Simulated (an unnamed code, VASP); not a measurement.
## Te: VASP beside the unnamed code

```
Te
1.0
     6.02768    0.00000    0.00000
    -3.01384    5.22012    0.00000
     0.00000    0.00000    3.69523
Te
3
Direct
  0.00000 0.00000 0.00000
  0.33333 0.66667 0.50000
  0.66667 0.33333 0.50000
```

Alike in both runs: task relaxation of cell and atoms; functional r2SCAN; k mesh 3 × 3 × 6; occupations gaussian, width 0.1 eV; no spin polarisation.

```csv
,VASP,unnamed code
version,VASP 6.6.1,unnamed code
potentials or method,"VASP PAW PBE potentials, release 64 (Te), cutoff 600 eV","scalar-relativistic, plane waves, PAW"
valence electrons in the cell,18,48
```

```csv
,VASP,unnamed code,unnamed code less VASP
"gap on the k mesh at the Fermi level, each at its own relaxed structure (eV)",none,none,-
relaxed volume (Å³/atom),28.86,28.91,+0.050
relaxed length of the cell vector where the two differ most in proportion (Å),5.621,5.624,+0.0035
```

VASP's potentials were made for PBE, not for r2SCAN. A gap of «none» marks a metal or a gap that the smearing closes. VASP's potentials hold 18 valence electrons a cell and the unnamed code's 48, so a difference there can come from the potentials and not from the codes.

The k mesh is coarse, so the values compare programs but aren't converged. Neither program's run includes spin-orbit coupling. Noted on VASP's run: the volume moved by over 15 %.
